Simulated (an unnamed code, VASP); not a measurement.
# KTaS3: VASP beside the unnamed code

```
CELL_PARAMETERS angstrom
6.83006 0.00000 0.00000
0.00000 6.83006 0.00000
0.00000 0.00000 4.88397
ATOMIC_POSITIONS crystal
K 0.00000 0.50000 0.50000
K 0.50000 0.00000 0.50000
Ta 0.50000 0.50000 0.00000
Ta 0.00000 0.00000 0.00000
S 0.78263 0.28263 0.00000
S 0.71737 0.78263 0.00000
S 0.50000 0.50000 0.50000
S 0.21737 0.71737 0.00000
S 0.28263 0.21737 0.00000
S 0.00000 0.00000 0.50000
```

Alike in both runs: functional PBE; k mesh 4 × 4 × 4; occupations gaussian, width 0.1 eV; no spin polarisation.

The unnamed code relaxed the structure, and its values are those at the end. VASP's run is a single point on that final structure, the one shown.

|  | VASP | unnamed code |
| --- | --- | --- |
| version | VASP 6.6.1 | unnamed code |
| potentials or method | VASP PAW PBE potentials, release 64 (K_sv, Ta_pv, S) | scalar-relativistic, plane waves, PAW |
| plane-wave cutoff (eV) | 520 | 420 |
| valence electrons in the cell | 76 | 80 |

|  | VASP | unnamed code | unnamed code less VASP |
| --- | --- | --- | --- |
| gap on the k mesh at the Fermi level (eV) | none | none | - |
| pressure (GPa) | 0.0 | 0.0 | -0.03 |
| rms of the force components (eV/Å) | 0.005 | 0.005 | -0.0004 |

A gap of «none» marks a metal or a gap that the smearing closes. VASP's potentials hold 76 valence electrons a cell and the unnamed code's 80, so a difference there can come from the potentials and not from the codes.

Spin-orbit coupling is off throughout.

Run times:

- unnamed code: 153 s of wall time on 1 thread of an Intel Xeon at 2.5 GHz (Skylake/Cascade Lake), started by `dft run input.yaml --threads 1 --pin off --max-ram 2560MiB --backend cpu --events-out ev --progress --plain --runs-dir out`.

Each time is that of a single run on a host shared with other jobs, which can slow it. The unnamed code's time covers its whole relaxation, of 5 steps. The unnamed code was a development build.
